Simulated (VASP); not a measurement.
## ZrSe2: single point with PBE+D3(BJ)

The system is ZrSe2, a slab with vacuum.

```
Zr Se
1.0
     3.76382    0.00000    0.00000
    -1.88191    3.25957    0.00000
     0.00000    0.00000   32.00000
Zr Se
1 2
Direct
  0.00000 0.00000 0.50000
  0.33333 0.66667 0.54961
  0.66667 0.33333 0.45039
```

| Quantity | Value |
| --- | --- |
| Program | VASP 6.6.1 |
| Task | single point |
| Functional | PBE |
| Dispersion | D3(BJ) |
| Potentials or basis | VASP PAW PBE potentials, release 64 (Zr_sv, Se) |
| Cutoff | 400 eV |
| k mesh | 12 × 12 × 1 |
| Occupations | gaussian, width 0.02 eV |
| Spin | no spin polarisation |

* Largest force: 0.041 eV/Å
* Band gap on the k mesh: 0.42 eV (least direct gap 1.11 eV)
* Dispersion energy per atom: -0.272 eV

Forces on the atoms (eV/Å):
```
Zr   0.000  0.000  0.000
Se   0.000  0.000  0.041
Se   0.000  0.000 -0.041
```

Levels at points of the mesh, in eV from the valence-band top:
```
           k point  band 8  band 9  band 10  band 11  band 12  band 13  band 14  band 15  band 16  band 17
(0.00, 0.00, 0.00)   -2.52   -2.52    -1.21     0.00     0.00     1.11     1.11     1.66     4.50     4.50
(0.50, 0.00, 0.00)   -3.22   -2.62    -2.48    -1.55    -1.06     0.42     2.64     3.02     4.78     5.33
```

Wall time 2.7 min on 1 thread of Intel(R) Xeon(R) Processor (Emerald Rapids) (shared host), peak memory 0.43 GiB.

Caveat: semilocal functionals underestimate gaps, and a narrow one can read as zero.
